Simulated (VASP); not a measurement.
# MnS (Fm-3m) in VASP: single point with PBE

Aim: the single point of MnS with PBE.

All numbers are computed with VASP 6.6.1; they aren't measurements. Logs are shortened: lines on timing, memory, paths and dates and some standing lists are left out, and cuts for length are marked.

## (1) The cell of the first run

Symmetry: Fm-3m, No. 225, cubic system. Conventional cell: a = 5.094 Å, b = 5.094 Å, c = 5.094 Å, α = 90.00°, β = 90.00°, γ = 90.00°. Within 3.4 Å of Mn (site symmetry m-3m) lie 6 S at 2.55 Å. Within 3.4 Å of S (site symmetry m-3m) lie 6 Mn at 2.55 Å.

## (2) Single point, PBE, collinear spin, ferromagnetic start

File POSCAR:

```
MnS
1.0
    2.5469051800      2.5469051800      0.0000000000
   -2.5469051800      2.5469051800      0.0000000000
    0.0000000000      0.0000000000      5.0938103500
Mn S
2 2
Direct
    0.0000000000      0.0000000000      0.0000000000
    0.5000000000      0.5000000000      0.5000000000
    0.0000000000      0.0000000000      0.5000000000
    0.5000000000      0.5000000000      0.0000000000
```

File INCAR.step1:

```
SYSTEM = MnS
PREC = Accurate ; ENCUT = 400
EDIFF = 1E-6 ; ISMEAR = -1
SIGMA = 0.0588 ; LREAL = .FALSE.
LASPH = .TRUE. ; NELM = 200
ALGO = Normal ; ISIF = 2
LWAVE = .FALSE. ; LCHARG = .TRUE.
ISPIN = 2 ; MAGMOM = 4.5 4.5 0 0
LMAXMIX = 4 ; GGA = PE
NBANDS = 31 ; GGA_COMPAT = .FALSE.
NEDOS = 2001 ; LORBIT = 11
```

File KPOINTS.step1:

```
Automatic mesh
0
Gamma
  5 5 4
  0.5 0.5 0
```

File INCAR.step2:

```
SYSTEM = MnS
PREC = Accurate ; ENCUT = 400
EDIFF = 1E-6 ; ISMEAR = -5
SIGMA = 0.0588 ; LREAL = .FALSE.
LASPH = .TRUE. ; NELM = 200
ALGO = Normal ; ISIF = 2
LWAVE = .FALSE. ; LCHARG = .FALSE.
ISPIN = 2 ; MAGMOM = 4.5 4.5 0 0
LORBIT = 11 ; LMAXMIX = 4
GGA = PE ; NEDOS = 2001
ICHARG = 11 ; GGA_COMPAT = .FALSE.
```

File KPOINTS.step2:

```
regular mesh
0
G
  8 8 6
  0 0 0
```

Potentials or basis: VASP PAW PBE potentials, release 64 (Mn_pv, S).

Run with:

```bash
> cat potpaw_PBE.64/Mn_pv/POTCAR potpaw_PBE.64/S/POTCAR > POTCAR
> cp INCAR.step1 INCAR
> cp KPOINTS.step1 KPOINTS
> mpirun -np 1 vasp_std > vasp.out
> cp INCAR.step2 INCAR
> cp KPOINTS.step2 KPOINTS
> mpirun -np 1 vasp_std > vasp.out
```

OUTCAR:

```text
SYSTEM = MnS
   PREC = Accurate
   ENCUT = 400
   EDIFF = 1E-6
   ISMEAR = -5
   LREAL = .FALSE.
   LASPH = .TRUE.
   NELM = 200
   ISIF = 2
   ISPIN = 2
   LORBIT = 11
   GGA = PE
   ICHARG = 11

 ion  position               nearest neighbor table
   1  0.000  0.000  0.000-   3 2.55   3 2.55   4 2.55   4 2.55   4 2.55   4 2.55
   2  0.500  0.500  0.500-   4 2.55   4 2.55   3 2.55   3 2.55   3 2.55   3 2.55
   3  0.000  0.000  0.500-   1 2.55   1 2.55   2 2.55   2 2.55   2 2.55   2 2.55
   4  0.500  0.500  0.000-   2 2.55   2 2.55   1 2.55   1 2.55   1 2.55   1 2.55

  LATTYP: Found a simple tetragonal cell.
 ALAT       =     3.6018678476
 C/A-ratio  =     1.4142135596

  Lattice vectors:

 A1 = (   2.5469051800,   2.5469051800,   0.0000000000)
 A2 = (  -2.5469051800,   2.5469051800,   0.0000000000)
 A3 = (   0.0000000000,   0.0000000000,   5.0938103500)

Analysis of symmetry for initial positions (statically):
=====================================================================
 Subroutine PRICEL returns following result:

  LATTYP: Found a face centered cubic cell.
 ALAT       =     5.0938103550
[... 12 lines left out ...]
 Subroutine GETGRP returns: Found 16 space group operations
 (whereof 16 operations were pure point group operations)
 out of a pool of 16 trial point group operations.

The static configuration has the point symmetry D_4h.

Analysis of symmetry for dynamics (positions and initial velocities):
=====================================================================
 Subroutine PRICEL returns following result:

  LATTYP: Found a face centered cubic cell.
 ALAT       =     5.0938103550
[... 12 lines left out ...]
 Subroutine GETGRP returns: Found 16 space group operations
 (whereof 16 operations were pure point group operations)
 out of a pool of 16 trial point group operations.

The dynamic configuration has the point symmetry D_4h.

Analysis of structural, dynamic, and magnetic symmetry:
=====================================================================
 Subroutine PRICEL returns following result:

  LATTYP: Found a face centered cubic cell.
 ALAT       =     5.0938103550
[... 12 lines left out ...]
 Subroutine GETGRP returns: Found 16 space group operations
 (whereof 16 operations were pure point group operations)
 out of a pool of 16 trial point group operations.

The overall configuration has the point symmetry D_4h.

 Subroutine INISYM returns: Found 16 space group operations
 (whereof 16 operations are pure point group operations),
 and found     2 'primitive' translations

----------------------------------------------------------------------------------------

                                     Primitive cell

  volume of cell :      33.0422

  direct lattice vectors                    reciprocal lattice vectors
     0.000000000 -2.546905180 -2.546905175    -0.196316692 -0.196316692 -0.196316692
     2.546905180  0.000000000 -2.546905175     0.196316692  0.196316692 -0.196316692
     2.546905180 -2.546905180 -0.000000000     0.196316692 -0.196316692  0.196316692

  length of vectors
     3.601867844  3.601867844  3.601867848     0.340030485  0.340030485  0.340030485

  position of ions in fractional coordinates (direct lattice)
     0.000000000  0.000000000  0.000000000
     0.500000000  0.500000000  0.500000000

  ion indices of the primitive-cell ions
   primitive index   ion index
                 1           1
                 2           3

----------------------------------------------------------------------------------------

 KPOINTS: regular mesh

Automatic generation of k-mesh.
 Grid dimensions read from file:
 generate k-points for:    8    8    6

 Generating k-lattice:

  Cartesian coordinates                     Fractional coordinates (reciprocal lattice)
     0.024539587  0.024539587  0.000000000     0.125000000  0.000000000  0.000000000
    -0.024539587  0.024539587  0.000000000     0.000000000  0.125000000  0.000000000
     0.000000000  0.000000000  0.032719449     0.000000000  0.000000000  0.166666667

  Length of vectors
     0.034704216  0.034704216  0.032719449

  Shift w.r.t. Gamma in fractional coordinates (k-lattice)
     0.000000000  0.000000000  0.000000000

 TETIRR: Found    576 inequivalent tetrahedra from     2304

 Subroutine IBZKPT returns following result:
 ===========================================

 Found     60 irreducible k-points:

 Following reciprocal coordinates:
            Coordinates               Weight
  0.000000  0.000000  0.000000      1.000000
  0.125000  0.000000  0.000000      4.000000
  0.250000  0.000000  0.000000      4.000000
  0.375000  0.000000  0.000000      4.000000
  0.500000  0.000000  0.000000      2.000000
  0.125000  0.125000  0.000000      4.000000
[... 16 lines left out ...]
  0.375000  0.125000  0.166667     16.000000
  0.500000  0.125000  0.166667      8.000000
 [... further k-points ...]
   k-points           NKPTS =     60   k-points in BZ     NKDIM =     60   number of bands    NBANDS=     28
   number of dos      NEDOS =   2001   number of ions     NIONS =      4
   total plane-waves  NPLWV =  20736
   dimension x,y,z NGX =    24 NGY =   24 NGZ =   36
   dimension x,y,z NGXF=    48 NGYF=   48 NGZF=   72
   ions per type =               2   2
   NGX,Y,Z   is equivalent  to a cutoff of  11.08, 11.08, 11.75 a.u.
   NGXF,Y,Z  is equivalent  to a cutoff of  22.15, 22.15, 23.50 a.u.
 SYSTEM =  MnS
   PREC   = accura    normal or accurate (medium, high low for compatibility)
   ISTART =      0    job   : 0-new  1-cont  2-samecut
   ICHARG =     11    charge: 1-file 2-atom 10-const
   ISPIN  =      2    spin polarized calculation?
   LNONCOLLINEAR =      F non collinear calculations
   LSORBIT =      F    spin-orbit coupling
   LASPH  =      T    aspherical Exc in radial PAW
   ENCUT  =  400.0 eV  29.40 Ry    5.42 a.u.   5.87  5.87  8.31*2*pi/ulx,y,z
   NELM   =    200;   NELMIN=  2; NELMDL=  0     # of ELM steps
   EDIFF  = 0.1E-05   stopping-criterion for ELM
   LREAL  =      F    real-space projection
   EDIFFG = 0.1E-04   stopping-criterion for IOM
   NSW    =      0    number of steps for IOM
   IBRION =     -1    ionic relax: 0-MD 1-quasi-New 2-CG
   NFREE  =      0    steps in history (QN), initial steepest desc. (CG)
   ISIF   =      2    stress and relaxation
   ISYM   =      2    0-nonsym 1-usesym 2-fastsym
   POTIM  = 0.5000    time-step for ionic-motion
   TEBEG  =    0.0;   TEEND  =   0.0 temperature during run
   PSTRESS=    0.0 pullay stress
   NELECT =      38.0000    total number of electrons
   NUPDOWN=      -1.0000    fix difference up-down
   EMIN   =  10.00;   EMAX   =-10.00  energy-range for DOS
   EFERMI =   0.00;   METHOD = LEGACY
   ISMEAR =    -5;   SIGMA  =   0.06  broadening in eV -4-tet -1-fermi 0-gaus
   EFERMI_NEDOS =   21; number of points for ismear=-14 and -15
   IALGO  =     38    algorithm
   IMIX   =      4    mixing-type and parameters
     AMIX     =   0.40;   BMIX     =  1.00
     AMIX_MAG =   1.60;   BMIX_MAG =  1.00
  volume/ion in A,a.u.               =      16.52       111.49
  Fermi-wavevector in a.u.,A,eV,Ry     =   1.361350  2.572579 25.215336  1.853275
  Thomas-Fermi vector in A             =   2.487934
   LORBIT       =     11    0 simple, 1 ext, 2 COOP (PROOUT), +10 PAW based schemes
   GGA     = PE    functional components
   LHFCALC =     F    Hartree Fock is set to
   AEXX    =    0.0000 exact exchange contribution
   IVDW    =     0    specifies the selected vdW correction
   LEPSILON=     F    determine dielectric tensor
   LRPA    =     F    only Hartree local field effects (RPA)
 spin polarized calculation
 Fermi weights with tetrahedron method with Bloechl corrections
  energy-cutoff  :      400.00
  volume of cell :       66.08
 maximum number of plane-waves:      1240
 NGX is ok and might be reduce to    24

 number of electron      37.9999916 magnetization       8.8755999

 Free energy of the ion-electron system (eV)
  ---------------------------------------------------
  ext. energy  EPLUGINS =         0.00000000
  ---------------------------------------------------
  free energy    TOTEN  =       -28.16470845 eV

  energy without entropy =      -28.16470845  energy(sigma->0) =      -28.16470845

 E-fermi :   7.4007     XC(G=0): -10.9861

 val. band max:        7.6140265402   @ k =   0.3750   0.0000   0.5000
 cond. band min:       7.2906513733   @ k =   0.1250   0.1250   0.0000
 fundamental gap:     -0.3233751669
 Fermi energy:         7.4007138471

 spin component 1

 k-point     1 :       0.0000    0.0000    0.0000
  band No.  band energies     occupation
      1     -43.1764      1.00000
      2     -43.1762      1.00000
      3     -43.1762      1.00000
      4     -43.1717      1.00000
      5     -43.1717      1.00000
      6     -43.1657      1.00000
[... 733 lines left out ...]
     27      12.4498      0.00000
     28      12.4498      0.00000

 [... further k-points ...]

 spin component 2

 k-point     1 :       0.0000    0.0000    0.0000
  band No.  band energies     occupation
      1     -38.8715      1.00000
      2     -38.8715      1.00000
      3     -38.8672      1.00000
      4     -38.8655      1.00000
      5     -38.8655      1.00000
      6     -38.8530      1.00000
[... 733 lines left out ...]
     27      13.2957      0.00000
     28      13.2957      0.00000

 [... further k-points ...]

------------------------ aborting loop because EDIFF is reached ----------------------------------------

  FORCE on cell =-STRESS in cart. coord.  units (eV):
  Direction    XX          YY          ZZ          XY          YZ          ZX
  --------------------------------------------------------------------------------------
  -------------------------------------------------------------------------------------
  Total        0.6066917      0.6066917      0.8634194      0.0000000      0.0000000      0.0000000
  in kB       14.7089045     14.7089045     20.9331259      0.0000000      0.0000000      0.0000000
  external PRESSURE =      16.7836450 kB  Pullay stress =       0.0000000 kB

 VOLUME and BASIS-vectors are now :
 -----------------------------------------------------------------------------
  energy-cutoff  :      400.00
  volume of cell :       66.08
      direct lattice vectors                 reciprocal lattice vectors
     2.546905180  2.546905180  0.000000000     0.196316692  0.196316692  0.000000000
    -2.546905180  2.546905180  0.000000000    -0.196316692  0.196316692  0.000000000
     0.000000000  0.000000000  5.093810350     0.000000000  0.000000000  0.196316692

 POSITION                                       TOTAL-FORCE (eV/Angst)
 -----------------------------------------------------------------------------------
      0.00000      0.00000      0.00000         0.000000     -0.000000      0.000000
      0.00000      2.54691      2.54691         0.000000     -0.000000     -0.000000
      0.00000      0.00000      2.54691        -0.000000      0.000000      0.000000
      0.00000      2.54691      0.00000        -0.000000      0.000000      0.000000
 -----------------------------------------------------------------------------------
    total drift:                                0.000000      0.000000     -0.000000

  FREE ENERGIE OF THE ION-ELECTRON SYSTEM (eV)
  ---------------------------------------------------
  free  energy   TOTEN  =       -28.1647084508 eV

  energy  without entropy=      -28.1647084508  energy(sigma->0) =      -28.16470845

 total charge

# of ion       s       p       d       tot
------------------------------------------
    1        0.226   6.184   4.958  11.368
    2        0.226   6.184   4.958  11.368
    3        1.329   2.417   0.000   3.746
    4        1.329   2.417   0.000   3.746
--------------------------------------------------
tot          3.110  17.202   9.915  30.228

 magnetization (x)

# of ion       s       p       d       tot
------------------------------------------
    1        0.053   0.042   4.038   4.133
    2        0.053   0.042   4.038   4.133
    3        0.027   0.069   0.000   0.096
    4        0.027   0.069   0.000   0.096
--------------------------------------------------
tot          0.160   0.221   8.077   8.458
```

It took 88 s on 1 thread of Intel Xeon 8481C, shared host; peak memory 0.23 GiB.

What came out:

```
Net moment                                            : 8.88 μB per cell
Site moments                                          : Mn +4.13; S +0.10 μB
Valence electrons inside the program's atomic spheres : Mn 11.37; S 3.75
```

Caveat: semilocal functionals often make such compounds metallic where correlation or magnetic order opens a gap, which also shifts bond lengths; the run started ferromagnetic, and an antiferromagnetic order may lie lower in energy.
